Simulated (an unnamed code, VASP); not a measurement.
Two plane-wave programs on LiH

Contents of POSCAR:

```
LiH
1.0
    0.0000000000      2.1424227389      2.1424227389
    2.1424227389      0.0000000000      2.1424227389
    2.1424227389      2.1424227389      0.0000000000
Li H
1 1
Direct
    0.7500000000      0.7500000000      0.7500000000
    0.5000000000      0.5000000000      0.5000000000
```

INCAR.step1

```
  PREC = Accurate
  ENCUT = 520
  EDIFF = 1E-5
  ISMEAR = 0
  SIGMA = 0.02
  LREAL = F
  LASPH = T
  NELM = 100
  ALGO = Normal
  ISIF = 2
  LWAVE = T
  LCHARG = F
  NBANDS = 9
  GGA = PE
```

Contents of INCAR.step2:

```
  PREC = Accurate
  ENCUT = 520
  EDIFF = 1E-6
  ISMEAR = 0
  SIGMA = 0.02
  LREAL = F
  LASPH = T
  NELM = 100
  ALGO = Normal
  ISIF = 2
  LWAVE = F
  LCHARG = F
  GGA = PE
  LHFCALC = T
  HFSCREEN = 0.2079
  PRECFOCK = Normal
  NBANDS = 9
  ISTART = 1
```

Contents of KPOINTS:

```
Automatic mesh
0
Gamma
  8 8 8
```

Input for the unnamed code:

```yaml
crystal:
  lattice:
    - [0.0, 2.1424227389, 2.1424227389]
    - [2.1424227389, 0.0, 2.1424227389]
    - [2.1424227389, 2.1424227389, 0.0]
  atoms:
    - { symbol: Li, position: [0.75, 0.75, 0.75] }
    - { symbol: H, position: [0.5, 0.5, 0.5] }
basis:
  ecutwfc: 420
kpoints:
  mp_grid: { grid: [8, 8, 8] }
  band_path:
    path:
      - [[0.0, 0.0, 0.0], [-0.5, -0.5, 0.0], [-0.375, -0.375, 0.25]]
      - [[-0.375, 0.0, 0.375], [0.0, 0.0, 0.0], [0.0, 0.0, 0.5], [-0.5, -0.25, 0.25], [-0.5, -0.5, 0.0]]
    npoints: 4
hamiltonian:
  xc: hse06
scf:
  occupations: { method: gaussian, width: 0.02 }
output:
  forces: true
  stress: true
  eigenvalues: true
  populations: true
  dos: { projected: true, de: 0.02 }
  bader: false
  write_density: true
  write_potential: true
  elf: true
  volumetric_format: npy
```

Alike in both runs: task single point; functional HSE06; k mesh 8 × 8 × 8; occupations gaussian, width 0.02 eV; no spin polarisation.

```csv
,VASP,unnamed code
version,VASP 6.6.1,unnamed code
potentials or method,"VASP PAW PBE potentials, release 64 (Li_sv, H)","scalar-relativistic, plane waves, PAW"
plane-wave cutoff (eV),520,420
valence electrons in the cell,4,4
```

```tsv
	VASP	unnamed code	unnamed code less VASP
gap on the k mesh at the Fermi level (eV)	5.25	5.25	+0.001
least direct gap on the mesh (eV)	6.43	6.43	0.000
```

With one functional, cell and mesh, what is left measures potentials, basis and numerics. The unnamed code's warnings: stress exchange threshold loose, stress scf threshold loose.

Noted on VASP's run: the cutoff is under 1.25 times that of the potentials, so the pressure is a little rough.

Run times:

- unnamed code: 297 s of wall time on 1 thread of an Intel Xeon at 2.5 GHz (Skylake/Cascade Lake), started by `dft run input.yaml --threads 1 --pin off --max-ram 2560MiB --backend cpu --events-out ev --progress --plain --runs-dir out`.

Each run was timed once on a shared host, so it is rough. A run may also have computed things that aren't shown. The unnamed code was a development build. These times show the scale of the cost.
